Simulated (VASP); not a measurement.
Wanted: the native input for a VASP 6.6.1 run.

```
Task                   : single point
Functional             : PBE
Potentials or basis    : VASP PAW PBE potentials, release 64 (Si, P)
Cutoff                 : 500 eV
k mesh                 : 4 × 4 × 3
Occupations            : gaussian, width 0.2 eV
Spin                   : no spin polarisation
Dipole correction      : no
Further INCAR settings : ALGO = Normal; EDIFF = 1e-06; NBANDS = 28
```

The structure of Si5P3 lies in POSCAR:

```
Si5P3
1.0
    4.6992178478      0.0000000027      0.0000000000
   -2.3496089262      4.0696420327      0.0000000000
    0.0000000000      0.0000000000      6.9820125063
Si P
5 3
Direct
    0.0000000000      0.0000000000      0.2367839382
    0.0000000000      0.0000000000      0.7632160618
    0.6327419870      0.0000000000      0.5000000000
    0.0000000000      0.6327419870      0.5000000000
    0.3672580130      0.3672580130      0.5000000000
    0.6150919203      0.0000000000      0.0000000000
    0.0000000000      0.6150919203      0.0000000000
    0.3849080797      0.3849080797      0.0000000000
```

The cell was generated, and may not be a known phase.

The input as run:

INCAR

```
ALGO = Normal ; EDIFF = 1E-6
ENCUT = 500 ; GGA = PE
GGA_COMPAT = False ; ISIF = 2
ISMEAR = 0 ; LASPH = True
LCHARG = False ; LREAL = False
LWAVE = False ; NBANDS = 28
NELM = 120 ; PREC = Accurate
SIGMA = 0.2
```

KPOINTS

```
k-points
0
Gamma
  4 4 3
```

Potentials or basis: VASP PAW PBE potentials, release 64 (Si, P).

Launch:

```sh
$ cat potpaw_PBE.64/Si/POTCAR potpaw_PBE.64/P/POTCAR > POTCAR
$ mpirun -np 1 vasp_std > vasp.out
```

It gave:

| Quantity | Value |
| --- | --- |
| Pressure | -0.1 GPa |
| Largest force | 0.029 eV/Å |
| Band gap on the k mesh | zero (an odd number of electrons rules out a gap without spin polarisation) |

Caveat: the k points lie up to 0.39 Å⁻¹ apart, too coarse for converged energies and pressures of a metal; an odd number of electrons without spin polarisation forces a metal; a magnetic or distorted state may lie lower.

It took 36 s on 1 thread of Intel Xeon 8481C (shared host), peak memory 0.24 GiB.
